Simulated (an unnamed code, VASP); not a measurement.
# ZrH4 in VASP and in the unnamed code

INCAR

```
PREC     = Accurate       # precision mode
ENCUT    = 600            # plane-wave cutoff, eV
EDIFF    = 1E-7           # SCF threshold, eV
ISMEAR   = 0              # smearing method
SIGMA    = 0.1            # smearing width, eV
LREAL    = False          # projectors in reciprocal space
LASPH    = True           # aspherical terms in the spheres
NELM     = 80             # most SCF steps
ALGO     = Normal         # electronic algorithm
ISIF     = 3              # what is computed and relaxed
LWAVE    = False          # write WAVECAR
LCHARG   = False          # write CHGCAR
GGA      = PE             # functional
IBRION   = 2              # ionic algorithm
NSW      = 90             # ionic steps
EDIFFG   = -0.04          # ionic threshold
```

Contents of KPOINTS:

```
Automatic mesh
0
Gamma
  4 4 6
```

The input POSCAR:

```
ZrH4
1.0
    3.5875699800     -3.5875699800      0.0000000000
    3.5875699800      3.5875699800      0.0000000000
    0.0000000000      0.0000000000      3.2978335800
Zr H
1 4
Direct
    0.0000000000      0.0000000000      0.0000000000
    0.6950000000      0.3050000000      0.0000000000
    0.3050000000      0.6950000000      0.0000000000
    0.8050000000      0.8050000000      0.5000000000
    0.1950000000      0.1950000000      0.5000000000
```

Input for the unnamed code:

```yaml
crystal:
  lattice:
    - [3.58756998, -3.58756998, 0.0]
    - [3.58756998, 3.58756998, 0.0]
    - [0.0, 0.0, 3.29783358]
  atoms:
    - { symbol: Zr, position: [0.0, 0.0, 0.0] }
    - { symbol: H, position: [0.695, 0.305, 0.0] }
    - { symbol: H, position: [0.305, 0.695, 0.0] }
    - { symbol: H, position: [0.805, 0.805, 0.5] }
    - { symbol: H, position: [0.195, 0.195, 0.5] }
basis:
  ecutwfc: 420
kpoints:
  mp_grid: { grid: [4, 4, 6] }
hamiltonian:
  xc: pbe
scf:
  occupations: { method: gaussian, width: 0.1 }
  lower_state_search: "off"
output:
  forces: true
  stress: true
  eigenvalues: true
relax:
  adjacent_minimum: "off"
  f_tol: 0.04
  max_steps: 70
  cell: { stress_tol: 0.4 }
```

Change from the starting cell: ordered vacancies on the cation sites of rutile (Cmmm, No. 65).

Alike in both runs: task relaxation of cell and atoms; functional PBE; k mesh 4 × 4 × 6; occupations gaussian, width 0.1 eV; no spin polarisation.

|  | VASP | unnamed code |
| --- | --- | --- |
| version | VASP 6.6.1 | unnamed code |
| potentials or method | VASP PAW PBE potentials, release 64 (Zr_sv, H), cutoff 600 eV | scalar-relativistic, plane waves, PAW |
| valence electrons in the cell | 16 | 16 |

```tsv
	VASP	unnamed code	unnamed code less VASP
gap on the k mesh at the Fermi level, each at its own relaxed structure (eV)	none	none	-
relaxed volume (Å³/atom)	7.99	8.00	+0.018
relaxed cell length with the largest relative difference (Å)	3.549	3.550	+0.0012
```

A gap of «none» marks a metal or a gap that the smearing closes.

Noted on VASP's run: the volume moved by over 15 %.

Cost of the runs:

|  | VASP | unnamed code |
| --- | --- | --- |
| wall time | not given | 56 s |
| run on | 1 core | 1 thread |
| processor | Intel Xeon Platinum 8259CL (Skylake/Cascade Lake) | Arm Neoverse N1 |
| launch command | `mpirun -np 1 vasp_std > vasp.out` | `dft run input.yaml --threads 1 --pin off --max-ram 2560MiB --backend cpu --events-out ev --progress --plain --runs-dir out` |

Each time is that of a single run on a shared host, so it is rough. The unnamed code's time covers its whole relaxation, of 15 steps. The unnamed code was a development build.
